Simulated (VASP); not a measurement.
Set up this calculation in VASP 6.6.1, as the native input.

```
Task                   : single point
Functional             : PBE
Dispersion             : D3(BJ)
Potentials or basis    : VASP PAW PBE potentials, release 64 (In_d, Sb)
Cutoff                 : 520 eV
k mesh                 : 10 × 10 × 10
Occupations            : gaussian, width 0.15 eV
Spin                   : no spin polarisation
Dipole correction      : no
Further INCAR settings : ALGO = Normal; EDIFF = 1e-06; NBANDS = 22
```

The structure of InSb3 lies in POSCAR:

```
InSb3
1.0
    4.7333130259      0.0000000000      0.0000000000
    0.0000000000      4.7333130259      0.0000000000
    0.0000000000      0.0000000000      4.9226455469
In Sb
1 3
Direct
    0.0000000000      0.0000000000      0.0000000000
    0.5000000000      0.0000000000      0.5000000000
    0.0000000000      0.5000000000      0.5000000000
    0.5000000000      0.5000000000      0.0000000000
```

This cell differs from its parent crystal: strain +0.000 along x and y, +0.040 along z.

These files were run (other wordings do the same):

INCAR

```
ALGO     = Normal         # electronic algorithm
EDIFF    = 1E-6           # SCF threshold, eV
ENCUT    = 520            # plane-wave cutoff, eV
GGA      = PE             # functional
ISIF     = 2              # what is computed and relaxed
ISMEAR   = 0              # smearing method
IVDW     = 12             # dispersion correction
LASPH    = T              # aspherical terms in the spheres
LCHARG   = F              # write CHGCAR
LREAL    = F              # projectors in reciprocal space
LWAVE    = F              # write WAVECAR
NBANDS   = 22             # bands
NELM     = 80             # most SCF steps
PREC     = Accurate       # precision mode
SIGMA    = 0.15           # smearing width, eV
```

KPOINTS

```
k-points
0
Gamma
  10 10 10
```

Potentials or basis: VASP PAW PBE potentials, release 64 (In_d, Sb).

Command:

```console
$ cat potpaw_PBE.64/In_d/POTCAR potpaw_PBE.64/Sb/POTCAR > POTCAR
$ mpirun -np 1 vasp_std > vasp.out
```

Results of the run:

- Pressure: -2.1 GPa
- Band gap on the k mesh: zero (bands 14 and 15 overlap by 4.42 eV)
- Dispersion energy per atom: -0.460 eV

Caveat: the cell differs from its parent crystal (strain +0.000 along x and y, +0.040 along z); spin-orbit coupling is left out, which moves the levels of the heavy elements.

Wall time 64 s on 1 thread of Intel(R) Xeon(R) 6975P-C (Granite Rapids), with other jobs on the host, peak memory 0.43 GiB.
